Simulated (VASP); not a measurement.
Wanted: the native input for a VASP 6.6.1 run.

```yaml
Task: single point
Functional: PBE
Potentials_or_basis: VASP PAW PBE potentials, release 64 (Al, O)
Cutoff: 520 eV
k_mesh: 8 × 6 × 2
Occupations: gaussian, width 0.2 eV
Spin: no spin polarisation
Dipole_correction: no
Further_INCAR_settings: ALGO = Normal; EDIFF = 1e-06; NBANDS = 29
```

The structure of Al4O lies in POSCAR:

```
Al4O
1.0
   -1.4512091297     -2.5207737627     -0.0081662534
   -4.4194507554      2.5482767072      0.6182100622
    1.3442648220     -0.7354371879    -10.1663949137
Al O
8 2
Direct
    0.2497326453      0.4708549468      0.6075452704
    0.7497541826     -0.0306846623      0.6145705432
    0.2502583318      1.0306778715      0.3854276861
    0.7502605434      0.5291362986      0.3924492708
   -0.2497808039      0.9486521268      0.1188137763
    0.2501746464      0.5385051191      0.1689631907
    0.7498216843      0.4614971572      0.8310356749
    1.2497882661      0.0513592031      0.8812031041
    0.7496975541      0.8337633569      0.9166007256
    0.2502929500      0.1662385825      1.0833907578
```

One way to write it, as run:

INCAR

```
ALGO = Normal ; EDIFF = 1E-6
ENCUT = 520 ; GGA = PE
ISIF = 2 ; ISMEAR = 0
LASPH = True ; LCHARG = False
LREAL = False ; LWAVE = False
NBANDS = 29 ; NELM = 80
PREC = Accurate ; SIGMA = 0.2
```

KPOINTS

```
k-points
0
Gamma
  8 6 2
```

Potentials or basis: VASP PAW PBE potentials, release 64 (Al, O).

Run with:

```sh
$ cat potpaw_PBE.64/Al/POTCAR potpaw_PBE.64/O/POTCAR > POTCAR
$ mpirun -np 1 vasp_std > vasp.out
```

It gave:

```
Pressure               : -0.1 GPa
Largest force          : 0.022 eV/Å
Band gap on the k mesh : zero (bands 18 and 19 overlap by 2.44 eV)
```

It took 2.3 min on 1 thread of AMD EPYC 9R14 (Zen 4), with other jobs on the host, peak memory 0.32 GiB.
